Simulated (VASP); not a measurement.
A run of VASP 6.6.1 is set up as follows.

INCAR

```
PREC     = Accurate       # precision mode
ENCUT    = 520            # plane-wave cutoff, eV
EDIFF    = 1E-8           # SCF threshold, eV
ISMEAR   = -1             # smearing method
SIGMA    = 0.02           # smearing width, eV
LREAL    = False          # projectors in reciprocal space
LASPH    = True           # aspherical terms in the spheres
NELM     = 120            # most SCF steps
ALGO     = Normal         # electronic algorithm
ISIF     = 2              # what is computed and relaxed
LWAVE    = False          # write WAVECAR
LCHARG   = False          # write CHGCAR
GGA      = PS             # functional
LEFG     = True         
NBANDS   = 16             # bands
GGA_COMPAT= False
```

The input KPOINTS:

```
Automatic mesh
0
Gamma
  11 11 11
```

Contents of POSCAR:

```
CdO
1.0
    0.0000000000      2.3559512201      2.3559512201
    2.3559512201      0.0000000000      2.3559512201
    2.3559512201      2.3559512201      0.0000000000
Cd O
1 1
Direct
    0.0000000000      0.0000000000      0.0000000000
    0.5000000000      0.5000000000      0.5000000000
```

Potentials or basis: VASP PAW PBE potentials, release 64 (Cd, O).

Launch:

```sh
$ cat potpaw_PBE.64/Cd/POTCAR potpaw_PBE.64/O/POTCAR > POTCAR
$ mpirun -np 1 vasp_std > vasp.out
```

Question: What does it give for the band gap on the k mesh?

Answer: Zero (bands 9 and 10 overlap by 0.52 eV).

Question: Estimate the pressure.

Answer: -0.4 GPa.

Caveat: semilocal functionals underestimate gaps, and a narrow one can read as zero; the PAW data sets were made with another functional, which shifts forces and pressure a little.

The VASP run behind this (2 atoms in its input) needed 18 s of wall time on one MPI rank of AMD EPYC 9R45 (Zen 5). The host was shared with other jobs, which can slow a run.
